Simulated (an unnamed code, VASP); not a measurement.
## One calculation of In4Sb3As, two programs

```
In Sb As
1.0
     6.52655    0.00000    0.00000
     0.00000    6.52655    0.00000
     0.00000    0.00000    6.52655
In Sb As
4 3 1
Direct
  0.24148 0.75852 0.24148
  0.24148 0.24148 0.75852
  0.75852 0.75852 0.75852
  0.75852 0.24148 0.24148
  0.00000 0.50000 0.50000
  0.50000 0.50000 0.00000
  0.50000 0.00000 0.50000
  0.00000 0.00000 0.00000
```

Alike in both runs: functional PBE; k mesh 6 × 6 × 6; occupations fermi-dirac, width 0.15 eV; no spin polarisation.

The unnamed code relaxed the structure, and its values are those at the end. VASP's run is a single point on that final structure, the one shown.

|  | VASP | unnamed code |
| --- | --- | --- |
| version | VASP 6.6.1 | unnamed code |
| potentials or method | VASP PAW PBE potentials, release 64 (In_d, Sb, As) | scalar-relativistic, plane waves, PAW |
| plane-wave cutoff (eV) | 500 | 420 |
| valence electrons in the cell | 72 | 112 |

```tsv
	VASP	unnamed code	unnamed code less VASP
gap on the k mesh at the Fermi level (eV)	none	none	-
pressure (GPa)	0.0	0.0	+0.01
```

A gap of «none» marks a metal or a gap that the smearing closes. VASP's potentials hold 72 valence electrons a cell and the unnamed code's 112, so a difference there can come from the potentials and not from the codes.

Spin-orbit coupling is off throughout.

Cost of the runs:

- unnamed code: 177 s of wall time on 1 thread of an Arm Neoverse V2, started by `dft run input.yaml --threads 1 --pin off --max-ram 2560MiB --backend cpu --events-out ev --progress --plain --runs-dir out`.

Each time is that of a single run on a shared host, so it is rough. The unnamed code's time covers its whole relaxation, of 4 steps. The unnamed code was a development build. These times show the scale of the cost.
